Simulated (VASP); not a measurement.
# BiN (P2_1/m) in VASP: single point with PBE

Aim: the single point of BiN with PBE.

Program: VASP 6.6.1. These are calculated values, not measurements. Logs are shortened: lines on timing, memory, paths and dates and some standing lists are left out, and cuts for length are marked.

## Step 1: The cell of the first run

It takes space group P2_1/m (No. 11, monoclinic). Conventional cell: a = 4.053 Å, b = 4.052 Å, c = 5.312 Å, α = 90.00°, β = 91.72°, γ = 90.00°. Within 3.0 Å of Bi (site symmetry m) lie 4 N at 2.28 to 2.34 Å. Within 3.0 Å of N (site symmetry m) lie 4 Bi at 2.28 to 2.34 Å and 4 N at 2.87 Å.

## Step 2: Single point, PBE

Input file INCAR:

```
SYSTEM = BiN
ALGO = Normal ; EDIFF = 1E-7
ENCUT = 520 ; GGA = PE
ISIF = 2 ; ISMEAR = 0
LASPH = .True. ; LCHARG = .False.
LREAL = .False. ; LWAVE = .False.
NBANDS = 28 ; NELM = 60
PREC = Accurate ; SIGMA = 0.05
```

Input file KPOINTS:

```
k-points
0
Gamma
  8 8 6
  0 0 0
```

Input file POSCAR:

```
BiN
1.0
    4.0523051354      0.0000000000      0.0000000000
    0.0000000000      4.0523051354      0.0607845770
    0.0000000000      0.0796783407      5.3118893794
Bi N
2 2
Direct
    0.5000000000      0.0000000000      0.2086526736
    0.0000000000      0.5000000000      0.7913473264
    0.0000000000      0.0000000000      0.0000000000
    0.5000000000      0.5000000000      0.0000000000
```

Potentials or basis: VASP PAW PBE potentials, release 64 (Bi_d, N).

The run is started by

```
cat potpaw_PBE.64/Bi_d/POTCAR potpaw_PBE.64/N/POTCAR > POTCAR
mpirun -np 1 vasp_std > vasp.out
```

OUTCAR:

```text
SYSTEM = BiN
   EDIFF = 1E-7
   ENCUT = 520
   GGA = PE
   ISIF = 2
   ISMEAR = 0
   LASPH = .True.
   LREAL = .False.
   NELM = 60
   PREC = Accurate

 ion  position               nearest neighbor table
   1  0.500  0.000  0.209-   4 2.28   3 2.31   3 2.31   4 2.34   2 3.59   2 3.59   2 3.66   2 3.66

   2  0.000  0.500  0.791-   3 2.28   4 2.31   4 2.31   3 2.34   1 3.59   1 3.59   1 3.66   1 3.66

   3  0.000  0.000  0.000-   2 2.28   1 2.31   1 2.31   2 2.34
   4  0.500  0.500  0.000-   1 2.28   2 2.31   2 2.31   1 2.34

  LATTYP: Found a simple monoclinic cell.
 ALAT       =     4.0527609941
 B/A-ratio  =     0.9998875190
 C/A-ratio  =     1.3108315396
 COS(beta)  =    -0.0299932515

  Lattice vectors:

 A1 = (   0.0000000000,   4.0523051354,   0.0607845770)
 A2 = (   4.0523051354,   0.0000000000,   0.0000000000)
 A3 = (   0.0000000000,  -0.0796783407,  -5.3118893794)

Analysis of symmetry for initial positions (statically):
=====================================================================
 Subroutine PRICEL returns:
 Original cell was already a primitive cell.

 Routine SETGRP: Setting up the symmetry group for a
 simple monoclinic supercell.

 Subroutine GETGRP returns: Found  4 space group operations
 (whereof  2 operations were pure point group operations)
 out of a pool of  4 trial point group operations.

The static configuration has the point symmetry C_1h.
 The point group associated with its full space group is C_2h.

Analysis of symmetry for dynamics (positions and initial velocities):
=====================================================================
 Subroutine PRICEL returns:
 Original cell was already a primitive cell.

 Routine SETGRP: Setting up the symmetry group for a
 simple monoclinic supercell.

 Subroutine GETGRP returns: Found  4 space group operations
 (whereof  2 operations were pure point group operations)
 out of a pool of  4 trial point group operations.

The dynamic configuration has the point symmetry C_1h.
 The point group associated with its full space group is C_2h.

 Subroutine INISYM returns: Found  4 space group operations
 (whereof  2 operations are pure point group operations),
 and found     1 'primitive' translations

----------------------------------------------------------------------------------------

                                     Primitive cell

  volume of cell :      87.2078

  direct lattice vectors                    reciprocal lattice vectors
     4.052305135  0.000000000  0.000000000     0.246773125  0.000000000  0.000000000
     0.000000000  4.052305135  0.060784577     0.000000000  0.246828661 -0.003702430
     0.000000000  0.079678341  5.311889379     0.000000000 -0.002824489  0.188299300

  length of vectors
     4.052305135  4.052760994  5.312486933     0.246773125  0.246856428  0.188320482

  position of ions in fractional coordinates (direct lattice)
     0.500000000  0.000000000  0.208652674
     0.000000000  0.500000000  0.791347326
     0.000000000  0.000000000  0.000000000
     0.500000000  0.500000000  0.000000000

  ion indices of the primitive-cell ions
   primitive index   ion index
                 1           1
                 2           2
                 3           3
                 4           4

----------------------------------------------------------------------------------------

 KPOINTS: k-points

Automatic generation of k-mesh.
 Grid dimensions read from file:
 generate k-points for:    8    8    6

 Generating k-lattice:

  Cartesian coordinates                     Fractional coordinates (reciprocal lattice)
     0.030846641  0.000000000  0.000000000     0.125000000  0.000000000  0.000000000
     0.000000000  0.030853583 -0.000462804     0.000000000  0.125000000  0.000000000
     0.000000000 -0.000470748  0.031383217     0.000000000  0.000000000  0.166666667

  Length of vectors
     0.030846641  0.030857053  0.031386747

  Shift w.r.t. Gamma in fractional coordinates (k-lattice)
     0.000000000  0.000000000  0.000000000

 Subroutine IBZKPT returns following result:
 ===========================================

 Found    130 irreducible k-points:

 Following reciprocal coordinates:
            Coordinates               Weight
  0.000000  0.000000  0.000000      1.000000
  0.125000  0.000000  0.000000      2.000000
  0.250000  0.000000  0.000000      2.000000
  0.375000  0.000000  0.000000      2.000000
  0.500000  0.000000  0.000000      1.000000
  0.000000  0.125000 -0.000000      2.000000
[... 16 lines left out ...]
  0.250000  0.500000 -0.000000      2.000000
  0.375000  0.500000 -0.000000      2.000000
 [... further k-points ...]
   k-points           NKPTS =    130   k-points in BZ     NKDIM =    130   number of bands    NBANDS=     28
   number of dos      NEDOS =    301   number of ions     NIONS =      4
   total plane-waves  NPLWV =  36000
   dimension x,y,z NGX =    30 NGY =   30 NGZ =   40
   dimension x,y,z NGXF=    60 NGYF=   60 NGZF=   80
   ions per type =               2   2
   NGX,Y,Z   is equivalent  to a cutoff of  12.31, 12.31, 12.52 a.u.
   NGXF,Y,Z  is equivalent  to a cutoff of  24.62, 24.61, 25.03 a.u.
 SYSTEM =  BiN
   PREC   = accura    normal or accurate (medium, high low for compatibility)
   ISTART =      0    job   : 0-new  1-cont  2-samecut
   ICHARG =      2    charge: 1-file 2-atom 10-const
   ISPIN  =      1    spin polarized calculation?
   LNONCOLLINEAR =      F non collinear calculations
   LSORBIT =      F    spin-orbit coupling
   LASPH  =      T    aspherical Exc in radial PAW
   ENCUT  =  520.0 eV  38.22 Ry    6.18 a.u.   7.53  7.54  9.88*2*pi/ulx,y,z
   NELM   =     60;   NELMIN=  2; NELMDL= -5     # of ELM steps
   EDIFF  = 0.1E-06   stopping-criterion for ELM
   LREAL  =      F    real-space projection
   EDIFFG = 0.1E-05   stopping-criterion for IOM
   NSW    =      0    number of steps for IOM
   IBRION =     -1    ionic relax: 0-MD 1-quasi-New 2-CG
   NFREE  =      0    steps in history (QN), initial steepest desc. (CG)
   ISIF   =      2    stress and relaxation
   ISYM   =      2    0-nonsym 1-usesym 2-fastsym
   POTIM  = 0.5000    time-step for ionic-motion
   TEBEG  =    0.0;   TEEND  =   0.0 temperature during run
   PSTRESS=    0.0 pullay stress
   NELECT =      40.0000    total number of electrons
   NUPDOWN=      -1.0000    fix difference up-down
   EMIN   =  10.00;   EMAX   =-10.00  energy-range for DOS
   EFERMI =   0.00;   METHOD = LEGACY
   ISMEAR =     0;   SIGMA  =   0.05  broadening in eV -4-tet -1-fermi 0-gaus
   EFERMI_NEDOS =   21; number of points for ismear=-14 and -15
   IALGO  =     38    algorithm
   IMIX   =      4    mixing-type and parameters
     AMIX     =   0.40;   BMIX     =  1.00
     AMIX_MAG =   1.60;   BMIX_MAG =  1.00
  volume/ion in A,a.u.               =      21.80       147.13
  Fermi-wavevector in a.u.,A,eV,Ry     =   1.262534  2.385843 21.687568  1.593991
  Thomas-Fermi vector in A             =   2.395937
   LORBIT       =      0    0 simple, 1 ext, 2 COOP (PROOUT), +10 PAW based schemes
   GGA     = PE    functional components
   LHFCALC =     F    Hartree Fock is set to
   AEXX    =    0.0000 exact exchange contribution
   IVDW    =     0    specifies the selected vdW correction
   LEPSILON=     F    determine dielectric tensor
   LRPA    =     F    only Hartree local field effects (RPA)
 non-spin polarized calculation
 Gauss-broadening in eV      SIGMA  =   0.05
  energy-cutoff  :      520.00
  volume of cell :       87.21
 maximum number of plane-waves:      2379
   NGX = 15   NGY = 15   NGZ = 19

 number of electron      40.0000001 magnetization

 Free energy of the ion-electron system (eV)
  ---------------------------------------------------
  ext. energy  EPLUGINS =         0.00000000
  ---------------------------------------------------
  free energy    TOTEN  =       -21.95922849 eV

  energy without entropy =      -21.95801517  energy(sigma->0) =      -21.95862183

 E-fermi :   5.7560     XC(G=0):  -9.5425

 val. band max:        5.7526944194   @ k =   0.5000   0.5000  -0.0000
 cond. band min:       5.8294642029   @ k =   0.0000   0.1250   0.3333
 fundamental gap:      0.0767697836
 Fermi energy:         5.7560138779

 k-point     1 :       0.0000    0.0000    0.0000
  band No.  band energies     occupation
      1     -17.0154      2.00000
      2     -16.9216      2.00000
      3     -16.9206      2.00000
      4     -16.8912      2.00000
      5     -16.8575      2.00000
      6     -16.8561      2.00000
[... 20 lines left out ...]
     27      12.9224      0.00000
     28      12.9971      0.00000

 k-point     2 :       0.1250    0.0000    0.0000
  band No.  band energies     occupation
      1     -17.0104      2.00000
      2     -16.9199      2.00000
      3     -16.9136      2.00000
      4     -16.8872      2.00000
      5     -16.8620      2.00000
      6     -16.8604      2.00000
[... 20 lines left out ...]
     27      12.9884      0.00000
     28      13.7802      0.00000

 k-point     3 :       0.2500    0.0000    0.0000
  band No.  band energies     occupation
      1     -16.9978      2.00000
      2     -16.9153      2.00000
      3     -16.8950      2.00000
      4     -16.8841      2.00000
      5     -16.8765      2.00000
      6     -16.8726      2.00000
[... 20 lines left out ...]
     27      13.1271      0.00000
     28      15.0913      0.00000

 k-point     4 :       0.3750    0.0000    0.0000
  band No.  band energies     occupation
      1     -16.9791      2.00000
      2     -16.9197      2.00000
      3     -16.9072      2.00000
      4     -16.8877      2.00000
      5     -16.8754      2.00000
      6     -16.8533      2.00000
[... 578 lines left out ...]
     27      13.1570      0.00000
     28      13.2336      0.00000

 k-point    23 :       0.2500    0.5000   -0.0000
  band No.  band energies     occupation
      1     -16.9825      2.00000
      2     -16.9813      2.00000
      3     -16.8688      2.00000
      4     -16.8654      2.00000
      5     -16.8581      2.00000
      6     -16.8523      2.00000
[... 20 lines left out ...]
     27      12.4064      0.00000
     28      12.5242      0.00000

 k-point    24 :       0.3750    0.5000   -0.0000
  band No.  band energies     occupation
      1     -16.9980      2.00000
      2     -16.9971      2.00000
      3     -16.8673      2.00000
      4     -16.8666      2.00000
      5     -16.8362      2.00000
      6     -16.8339      2.00000
[... 20 lines left out ...]
     27      12.8416      0.00000
     28      13.0268      0.00000

 [... further k-points ...]
[... 5 lines left out ...]
  --------------------------------------------------------------------------------------
  -------------------------------------------------------------------------------------
  Total        0.0658867      0.1539141      0.0573288      0.0000000     -0.6812563      0.0000000
  in kB        1.2104670      2.8277002      1.0532411      0.0000000    -12.5159989      0.0000000
  external PRESSURE =       1.6971361 kB  Pullay stress =       0.0000000 kB

 VOLUME and BASIS-vectors are now :
 -----------------------------------------------------------------------------
  energy-cutoff  :      520.00
  volume of cell :       87.21
      direct lattice vectors                 reciprocal lattice vectors
     4.052305135  0.000000000  0.000000000     0.246773125  0.000000000  0.000000000
     0.000000000  4.052305135  0.060784577     0.000000000  0.246828661 -0.003702430
     0.000000000  0.079678341  5.311889379     0.000000000 -0.002824489  0.188299300

 POSITION                                       TOTAL-FORCE (eV/Angst)
 -----------------------------------------------------------------------------------
      2.02615      0.01663      1.10834         0.000000     -0.264328      0.051093
      0.00000      2.08921      4.23394         0.000000      0.264328     -0.051093
      0.00000      0.00000      0.00000         0.000000     -0.122069      0.012814
      2.02615      2.02615      0.03039         0.000000      0.122069     -0.012814
 -----------------------------------------------------------------------------------
    total drift:                                0.000000      0.000000      0.000000

  FREE ENERGIE OF THE ION-ELECTRON SYSTEM (eV)
  ---------------------------------------------------
  free  energy   TOTEN  =       -21.9592284946 eV

  energy  without entropy=      -21.9580151733  energy(sigma->0) =      -21.95862183
```

Run time: 5.4 min. Hardware: 1 thread of Oxide Virtual Turin-like, shared host; peak memory 0.33 GiB.

Results:

| Quantity | Value |
| --- | --- |
| Free energy | -21.9592 eV |
| Pressure | 0.2 GPa |
| Largest force | 0.269 eV/Å |
| Band gap on the k mesh | zero (band 20 reaches 5.75 eV, above the bottom of band 21 at 5.43 eV) |

Forces on the atoms (eV/Å):
```
Bi   0.000 -0.264  0.051
Bi   0.000  0.264 -0.051
N    0.000 -0.122  0.013
N    0.000  0.122 -0.013
```

Stress tensor (GPa, compression positive):
```
 0.12  0.00  0.00
 0.00  0.28 -1.25
 0.00 -1.25  0.11
```

Levels at points of the mesh, in eV from the Fermi level:
```csv
k point,band 17,band 18,band 19,band 20,band 21,band 22,band 23,band 24
"(0.00, 0.00, 0.00)",-1.32,-1.32,-1.00,-0.47,0.84,2.17,4.13,4.13
"(0.50, 0.00, 0.00)",-3.20,-3.20,-2.07,-2.07,2.45,2.45,5.25,5.25
"(0.00, 0.50, 0.00)",-3.23,-3.19,-2.08,-2.04,2.37,2.55,5.12,5.42
"(0.50, 0.50, 0.00)",-2.82,-2.82,0.00,0.00,0.87,0.87,3.76,3.76
"(0.00, 0.00, 0.50)",-1.41,-1.40,-1.09,-1.04,-0.27,2.74,2.76,2.92
"(0.50, 0.00, 0.50)",-3.32,-3.32,-1.14,-1.14,2.91,2.91,4.73,4.73
"(0.00, 0.50, 0.50)",-3.40,-3.25,-1.23,-1.06,2.75,3.07,4.73,4.82
"(0.50, 0.50, 0.50)",-3.30,-3.30,0.00,0.00,3.44,3.44,3.45,3.45
```

Caveat: spin-orbit coupling is left out, which moves the levels of the heavy elements; this functional lacks dispersion, which binds the layers, so the pressure and a relaxed spacing across them are unreliable.
